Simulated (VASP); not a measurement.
Crystal: MnSb.

```
Mn Sb
1.0
     0.00000    3.10029    3.10029
     3.10029    0.00000    3.10029
     3.10029    3.10029    0.00000
Mn Sb
1 1
Direct
  0.00000 0.00000 0.00000
  0.25000 0.25000 0.25000
```

Base run:

```yaml
Program: VASP 6.6.1
Functional: r2SCAN
Potentials_or_basis: VASP PAW PBE potentials, release 64 (Mn_pv, Sb)
Cutoff: 520 eV
k_mesh: 10 × 10 × 10
Occupations: gaussian, width 0.05 eV
Spin: collinear spin, ferromagnetic start
Starting_moments: "[3.5, 0.0] μB"
```

Its results: band gap on the k mesh zero (filled and empty bands overlap); pressure 0.1 GPa; net moment 4.00 μB per cell; site moments Mn +4.12; Sb -0.28 μB.

Q: The run is repeated on the same cell with these changes: further incar settings from ALGO = Normal; EDIFF = 1e-07; NBANDS = 20 to ALGO = Normal; EDIFF = 1e-06; NBANDS = 20; hubbard terms from none to Mn d U = 4.0 eV. What comes out?

A: Band gap on the k mesh zero (filled and empty bands overlap); pressure 3.9 GPa; net moment 4.00 μB per cell; site moments Mn +4.45; Sb -0.40 μB.

Caveats: the PAW data sets were made with another functional, which shifts forces and pressure a little; spin-orbit coupling is left out, which moves the levels of the heavy elements; a cell with one magnetic atom can't hold antiferromagnetic order, which such compounds often take; the cell stands under pressure (at least some runs); the U is typed as a test and isn't derived for this compound (at least some runs).

Wall times with 2 atoms in the input: r2SCAN+U single point, 2.9 min; r2SCAN single point, 3.8 min. They ran on one MPI rank of Intel Xeon 6975P-C (Granite Rapids). Launch command: `mpirun -np 1 vasp_std > vasp.out`. This isn't a like-for-like benchmark. The hosts were shared with other jobs.
